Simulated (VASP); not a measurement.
# Ni (Fd-3m) in VASP: a series of runs

Ni is run at these levels: LDA; tasks: single point.

Program: VASP 6.6.1. These are calculated values, not measurements. Logs are shortened: lines on timing, memory, paths and dates and some standing lists are left out, and cuts for length are marked.

**1. The cell of the first run**

Symmetry: Fd-3m, No. 227, cubic system. Conventional cell: a = 4.936 Å, b = 4.936 Å, c = 4.936 Å, α = 90.00°, β = 90.00°, γ = 90.00°. Within 2.8 Å of Ni (site symmetry -43m) lie 4 Ni at 2.14 Å.

**2. Single point, LDA**

Input file INCAR:

```
SYSTEM = Ni
PREC     = Accurate       ! precision mode
ENCUT    = 520            ! plane-wave cutoff, eV
EDIFF    = 1E-6           ! SCF threshold, eV
ISMEAR   = -1             ! smearing method
SIGMA    = 0.1            ! smearing width, eV
LREAL    = .FALSE.        ! projectors in reciprocal space
LASPH    = .TRUE.         ! aspherical terms in the spheres
NELM     = 60             ! most SCF steps
ALGO     = Normal         ! electronic algorithm
ISIF     = 2              ! what is computed and relaxed
LWAVE    = .FALSE.        ! write WAVECAR
LCHARG   = .TRUE.         ! write CHGCAR
LELF     = .TRUE.         ! ELF
LVHAR    = .TRUE.       
NBANDS   = 17             ! bands
```

Input file KPOINTS:

```
regular mesh
0
G
  11 11 11
  0 0 0
```

Input file POSCAR:

```
Ni
1.0
    0.0000000000      2.4681546017      2.4681546017
    2.4681546017      0.0000000000      2.4681546017
    2.4681546017      2.4681546017      0.0000000000
Ni
2
Direct
    0.1250000000      0.1250000000      0.1250000000
    0.8750000000      0.8750000000      0.8750000000
```

Potentials or basis: VASP PAW LDA potentials, release 64 (Ni).

Run with:

```
cat potpaw_LDA.64/Ni/POTCAR > POTCAR
mpirun -np 1 vasp_std > vasp.out
```

OUTCAR:

```text
SYSTEM = Ni
   PREC = Accurate
   ENCUT = 520
   EDIFF = 1E-6
   ISMEAR = -1
   LREAL = .FALSE.
   LASPH = .TRUE.
   NELM = 60
   ISIF = 2

 ion  position               nearest neighbor table
   1  0.125  0.125  0.125-   2 2.14   2 2.14   2 2.14   2 2.14
   2  0.875  0.875  0.875-   1 2.14   1 2.14   1 2.14   1 2.14

  LATTYP: Found a face centered cubic cell.
 ALAT       =     4.9363092034

  Lattice vectors:

 A1 = (   0.0000000000,   2.4681546017,   2.4681546017)
 A2 = (   2.4681546017,   0.0000000000,   2.4681546017)
 A3 = (   2.4681546017,   2.4681546017,   0.0000000000)

Analysis of symmetry for initial positions (statically):
=====================================================================
 Subroutine PRICEL returns:
 Original cell was already a primitive cell.

 Routine SETGRP: Setting up the symmetry group for a
 face centered cubic supercell.

 Subroutine GETGRP returns: Found 48 space group operations
 (whereof 12 operations were pure point group operations)
 out of a pool of 48 trial point group operations.

The static configuration has the point symmetry D_3d.
 The point group associated with its full space group is O_h .

Analysis of symmetry for dynamics (positions and initial velocities):
=====================================================================
 Subroutine PRICEL returns:
 Original cell was already a primitive cell.

 Routine SETGRP: Setting up the symmetry group for a
 face centered cubic supercell.

 Subroutine GETGRP returns: Found 48 space group operations
 (whereof 12 operations were pure point group operations)
 out of a pool of 48 trial point group operations.

The dynamic configuration has the point symmetry D_3d.
 The point group associated with its full space group is O_h .

 Subroutine INISYM returns: Found 48 space group operations
 (whereof 12 operations are pure point group operations),
 and found     1 'primitive' translations

----------------------------------------------------------------------------------------

                                     Primitive cell

  volume of cell :      30.0709

  direct lattice vectors                    reciprocal lattice vectors
     0.000000000  2.468154602  2.468154602    -0.202580503  0.202580503  0.202580503
     2.468154602  0.000000000  2.468154602     0.202580503 -0.202580503  0.202580503
     2.468154602  2.468154602  0.000000000     0.202580503  0.202580503 -0.202580503

  length of vectors
[... 75 lines left out ...]
   ICHARG =      2    charge: 1-file 2-atom 10-const
   ISPIN  =      1    spin polarized calculation?
   LNONCOLLINEAR =      F non collinear calculations
   LSORBIT =      F    spin-orbit coupling
   LASPH  =      T    aspherical Exc in radial PAW
   ENCUT  =  520.0 eV  38.22 Ry    6.18 a.u.   6.49  6.49  6.49*2*pi/ulx,y,z
   NELM   =     60;   NELMIN=  2; NELMDL= -5     # of ELM steps
   EDIFF  = 0.1E-05   stopping-criterion for ELM
   LREAL  =      F    real-space projection
   EDIFFG = 0.1E-04   stopping-criterion for IOM
   NSW    =      0    number of steps for IOM
   IBRION =     -1    ionic relax: 0-MD 1-quasi-New 2-CG
   NFREE  =      0    steps in history (QN), initial steepest desc. (CG)
   ISIF   =      2    stress and relaxation
   ISYM   =      2    0-nonsym 1-usesym 2-fastsym
   POTIM  = 0.5000    time-step for ionic-motion
   TEBEG  =    0.0;   TEEND  =   0.0 temperature during run
   PSTRESS=    0.0 pullay stress
   NELECT =      20.0000    total number of electrons
   NUPDOWN=      -1.0000    fix difference up-down
   EMIN   =  10.00;   EMAX   =-10.00  energy-range for DOS
   EFERMI =   0.00;   METHOD = LEGACY
   ISMEAR =    -1;   SIGMA  =   0.10  broadening in eV -4-tet -1-fermi 0-gaus
   EFERMI_NEDOS =   21; number of points for ismear=-14 and -15
   IALGO  =     38    algorithm
   IMIX   =      4    mixing-type and parameters
     AMIX     =   0.40;   BMIX     =  1.00
     AMIX_MAG =   1.60;   BMIX_MAG =  1.00
  volume/ion in A,a.u.               =      15.04       101.46
  Fermi-wavevector in a.u.,A,eV,Ry     =   1.429012  2.700441 27.784112  2.042075
  Thomas-Fermi vector in A             =   2.549012
   LORBIT       =      0    0 simple, 1 ext, 2 COOP (PROOUT), +10 PAW based schemes
   GGA     = CA    functional components
   LHFCALC =     F    Hartree Fock is set to
   AEXX    =    0.0000 exact exchange contribution
   IVDW    =     0    specifies the selected vdW correction
   LEPSILON=     F    determine dielectric tensor
   LRPA    =     F    only Hartree local field effects (RPA)
 non-spin polarized calculation
  energy-cutoff  :      520.00
  volume of cell :       30.07
 maximum number of plane-waves:       869
 NGX is ok and might be reduce to    28
   NGX = 13   NGY = 13   NGZ = 13

 number of electron      20.0000020 magnetization

 Free energy of the ion-electron system (eV)
  ---------------------------------------------------
  ext. energy  EPLUGINS =         0.00000000
  ---------------------------------------------------
  free energy    TOTEN  =       -10.38303036 eV

  energy without entropy =      -10.18236844  energy(sigma->0) =      -10.28269940

 E-fermi :   5.1767     XC(G=0): -11.5000

 val. band max:        5.1730272939   @ k =   0.2727   0.0909   0.0000
 cond. band min:       5.1771785032   @ k =  -0.4545   0.3636   0.0000
 fundamental gap:      0.0041512094
 Fermi energy:         5.1767429821

 k-point     1 :       0.0000    0.0000    0.0000
  band No.  band energies     occupation
      1      -1.6974      2.00000
      2       2.2259      2.00000
      3       2.2259      2.00000
      4       2.3070      2.00000
      5       2.3070      2.00000
      6       2.3070      2.00000
[... 457 lines left out ...]
      4       2.2936      2.00000
      5       2.5475      2.00000
      6       2.9018      2.00000
[... 9 lines left out ...]
     16      20.0651      0.00000
     17      21.0637      0.00000

 [... further k-points ...]
[... 5 lines left out ...]
  --------------------------------------------------------------------------------------
  -------------------------------------------------------------------------------------
  Total       -0.0327040     -0.0327040     -0.0327040      0.0000000      0.0000000      0.0000000
  in kB       -1.7424645     -1.7424645     -1.7424645      0.0000000      0.0000000      0.0000000
  external PRESSURE =      -1.7424645 kB  Pullay stress =       0.0000000 kB

 VOLUME and BASIS-vectors are now :
 -----------------------------------------------------------------------------
  energy-cutoff  :      520.00
  volume of cell :       30.07
      direct lattice vectors                 reciprocal lattice vectors
     0.000000000  2.468154602  2.468154602    -0.202580503  0.202580503  0.202580503
     2.468154602  0.000000000  2.468154602     0.202580503 -0.202580503  0.202580503
     2.468154602  2.468154602  0.000000000     0.202580503  0.202580503 -0.202580503

 POSITION                                       TOTAL-FORCE (eV/Angst)
 -----------------------------------------------------------------------------------
      0.61704      0.61704      0.61704        -0.000000     -0.000000     -0.000000
      4.31927      4.31927      4.31927         0.000000      0.000000      0.000000
 -----------------------------------------------------------------------------------
    total drift:                                0.000000      0.000000     -0.000000

  FREE ENERGIE OF THE ION-ELECTRON SYSTEM (eV)
  ---------------------------------------------------
  free  energy   TOTEN  =       -10.3830303575 eV

  energy  without entropy=      -10.1823684417  energy(sigma->0) =      -10.28269940
```

Run time: 13 s. Hardware: 1 thread of Intel Xeon 6975P-C (Granite Rapids), shared host; peak memory 0.14 GiB.

What came out:

| Property | Result |
| --- | --- |
| Free energy | -10.3830 eV |
| Pressure | -0.2 GPa |
| Band gap on the k mesh | zero (band 10 reaches 5.27 eV, above the bottom of band 11 at 4.93 eV) |

Caveat: the run has no spin polarisation.

**3. Single point, LDA (volume scaled by 0.88)**

Input file INCAR:

```
PREC = Accurate
ENCUT = 520
EDIFF = 1E-6
ISMEAR = -1
SIGMA = 0.1
LREAL = F
LASPH = T
NELM = 100
ALGO = Normal
ISIF = 2
LWAVE = F
LCHARG = F
NBANDS = 17
```

Input file KPOINTS:

```
regular mesh
0
Gamma
  12 12 12
```

Input file POSCAR:

```
Ni
1.0
    0.0000000000      2.3651929938      2.3651929938
    2.3651929938      0.0000000000      2.3651929938
    2.3651929938      2.3651929938      0.0000000000
Ni
2
Direct
    0.1250000000      0.1250000000      0.1250000000
    0.8750000000      0.8750000000      0.8750000000
```

Potentials or basis: VASP PAW LDA potentials, release 64 (Ni).

Run with:

```
cat potpaw_LDA.64/Ni/POTCAR > POTCAR
mpirun -np 1 vasp_std > vasp.out
```

It took 16 s on 1 thread of Intel Xeon 6975P-C (Granite Rapids), shared host; peak memory 0.15 GiB.

The run converged. Its results:

* Free energy: -10.1886 eV
* Pressure: 19.8 GPa
* Band gap on the k mesh: zero (band 10 reaches 6.80 eV, above the bottom of band 11 at 6.40 eV)

Levels at points of the mesh, in eV from the Fermi level:
| k point | band 8 | band 9 | band 10 | band 11 | band 12 | band 13 |
| --- | --- | --- | --- | --- | --- | --- |
| (0.00, 0.00, 0.00) | -1.47 | -1.47 | -0.07 | -0.07 | 14.03 | 14.03 |
| (0.50, 0.00, 0.00) | -0.98 | -0.98 | -0.29 | -0.29 | 1.23 | 10.19 |
| (0.50, 0.50, 0.00) | -1.76 | -0.11 | -0.11 | 1.68 | 1.68 | 5.04 |

Caveat: the run has no spin polarisation. Spin polarisation is off, so any magnetic state and its effect on volume and gap are missing.
